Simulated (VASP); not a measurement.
Y, 2 atoms in the cell. The structure is cubic, space group Fm-3m (No. 225). The conventional cell has a = 4.828 Å, b = 4.828 Å, c = 4.828 Å, α = 90.00°, β = 90.00°, γ = 90.00°. Within 4.5 Å of Y (site symmetry m-3m) lie 12 Y at 3.41 Å. This isn't the form of Y at room conditions, which is hcp. This cell differs from its parent crystal: equal strain along all axes, cell held: -3.0 %.

- Program: VASP 6.6.1
- Task: single point
- Functional: PBEsol
- Potentials or basis: VASP PAW PBE potentials, release 64 (Y_sv)
- Cutoff: 520 eV
- k mesh: 14 × 14 × 10
- Occupations: gaussian, width 0.1 eV
- Spin: no spin polarisation
- Dipole correction: no
- Further INCAR settings: ALGO = Fast; EDIFF = 1e-06; NBANDS = 18

Potentials or basis: VASP PAW PBE potentials, release 64 (Y_sv).

Command:

```console
$ cat potpaw_PBE.64/Y_sv/POTCAR > POTCAR
$ mpirun -np 1 vasp_std > vasp.out
```

Hardware: 1 thread of Intel(R) Xeon(R) 6975P-C (Granite Rapids), with other jobs on the host.

Problem. Estimate the wall time of this run.

Solution. It took 110 s on 1 thread of Intel(R) Xeon(R) 6975P-C (Granite Rapids), with other jobs on the host, peak memory 0.33 GiB. Counts: scf iterations 17, k points 216.
